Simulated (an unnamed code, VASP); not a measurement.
**One calculation of InAs, two programs**

The input POSCAR:

```
InAs
1.0
    0.0000000000      3.0180000000      3.0180000000
    3.0180000000      0.0000000000      3.0180000000
    3.0180000000      3.0180000000      0.0000000000
In As
1 1
Direct
    0.0000000000      0.0000000000      0.0000000000
    0.2466865474      0.2533134526      0.2466865474
```

File INCAR.step1:

```
SYSTEM = InAs
PREC     = Accurate       ! precision mode
ENCUT    = 520            ! plane-wave cutoff, eV
ISMEAR   = 0              ! smearing method
SIGMA    = 0.01           ! smearing width, eV
LREAL    = .False.        ! projectors in reciprocal space
LASPH    = .True.         ! aspherical terms in the spheres
NELM     = 80             ! most SCF steps
NBANDS   = 16             ! bands
GGA      = PE             ! functional
ALGO     = Normal         ! electronic algorithm
EDIFF    = 1E-4           ! SCF threshold, eV
LWAVE    = .True.         ! write WAVECAR
LCHARG   = .False.        ! write CHGCAR
```

Contents of INCAR.step2:

```
SYSTEM = InAs
PREC     = Accurate       ! precision mode
ENCUT    = 520            ! plane-wave cutoff, eV
EDIFF    = 1E-6           ! SCF threshold, eV
ISMEAR   = 0              ! smearing method
SIGMA    = 0.01           ! smearing width, eV
LREAL    = .False.        ! projectors in reciprocal space
LASPH    = .True.         ! aspherical terms in the spheres
NELM     = 80             ! most SCF steps
ALGO     = Normal         ! electronic algorithm
ISIF     = 2              ! what is computed and relaxed
LWAVE    = .False.        ! write WAVECAR
LCHARG   = .True.         ! write CHGCAR
METAGGA  = R2SCAN         ! meta-GGA
LMIXTAU  = .True.       
LELF     = .True.         ! ELF
LVHAR    = .True.       
NBANDS   = 16             ! bands
ISTART   = 1
```

KPOINTS

```
regular mesh
0
Gamma
  6 6 6
  0 0 0
```

Input for the unnamed code:

```yaml
crystal:
  lattice:
    - [0.0, 3.018, 3.018]
    - [3.018, 0.0, 3.018]
    - [3.018, 3.018, 0.0]
  atoms:
    - { symbol: In, position: [0.0, 0.0, 0.0] }
    - { symbol: As, position: [0.24668654738237245, 0.25331345261762755, 0.24668654738237245] }
kpoints:
  mp_grid:
    grid: [6, 6, 6]
hamiltonian:
  xc: r2scan
scf:
  occupations:
    method: fixed
output:
  forces: true
```

Alike in both runs: task single point; functional r2SCAN; k mesh 6 × 6 × 6; no spin polarisation.

|  | VASP | unnamed code |
| --- | --- | --- |
| version | VASP 6.6.1 | unnamed code |
| potentials or method | VASP PAW PBE potentials, release 64 (In_d, As) | plane waves, PAW |
| plane-wave cutoff (eV) | 520 | 500 |
| occupations | gaussian, width 0.01 eV | fixed |
| valence electrons in the cell | 18 | 28 |

|  | VASP | unnamed code | unnamed code less VASP |
| --- | --- | --- | --- |
| rms of the force components (eV/Å) | 0.094 | 0.094 | -0.0002 |

VASP's potentials were made for PBE, not for r2SCAN. Atom by atom the forces differ by 0.000 eV/Å (rms over components). VASP's potentials hold 18 valence electrons a cell and the unnamed code's 28, so a difference there can come from the potentials and not from the codes.
